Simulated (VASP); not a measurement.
Write the native input for VASP 6.6.1 that does the following.

- Task: single point
- Functional: PBE
- Potentials or basis: VASP PAW PBE potentials, release 64 (Tm_3, F), 4f in core
- Cutoff: 600 eV
- k mesh: 14 × 10 × 10
- Occupations: gaussian, width 0.1 eV
- Spin: no spin polarisation
- Dipole correction: no
- Further INCAR settings: ALGO = Normal; EDIFF = 1e-06; NBANDS = 25

The structure of Tm3F lies in POSCAR:

```
Tm3F
1.0
    3.4126665164      0.0000000000      0.0000000000
    0.0000000000      5.0794366659      2.8703428302
    0.0000000000     -5.0794366659      2.8703428302
Tm F
3 1
Direct
    0.5000000000      0.3484287257      0.3484287257
    0.0000000000      0.9677482469      0.6327539306
    0.0000000000      0.6327539306      0.9677482469
    0.0000000000      0.0495631061      0.0495631061
```

These files were run (other wordings do the same):

INCAR

```
ALGO = Normal ; EDIFF = 1E-6
ENCUT = 600 ; GGA = PE
GGA_COMPAT = False ; ISIF = 2
ISMEAR = 0 ; LASPH = True
LCHARG = True ; LELF = True
LMAXMIX = 6 ; LREAL = False
LVHAR = True ; LWAVE = False
NBANDS = 25 ; NELM = 200
PREC = Accurate ; SIGMA = 0.1
```

KPOINTS

```
k-points
0
Gamma
  14 10 10
```

Potentials or basis: VASP PAW PBE potentials, release 64 (Tm_3, F), 4f in core.

Launch:

```console
$ cat potpaw_PBE.64/Tm_3/POTCAR potpaw_PBE.64/F/POTCAR > POTCAR
$ mpirun -np 1 vasp_std > vasp.out
```

Results of the run:

- Pressure: 0.5 GPa
- Largest force: 0.122 eV/Å
- Band gap on the k mesh: zero (bands 17 and 18 overlap by 0.66 eV)

Caveat: spin-orbit coupling is left out, which moves the levels of the heavy elements; the 4f electrons are frozen in the core, so they carry no moment and show no levels; the run has no spin polarisation.

It took 5.2 min on 1 thread of Intel(R) Xeon(R) 6975P-C (Granite Rapids) (shared host), peak memory 0.72 GiB.
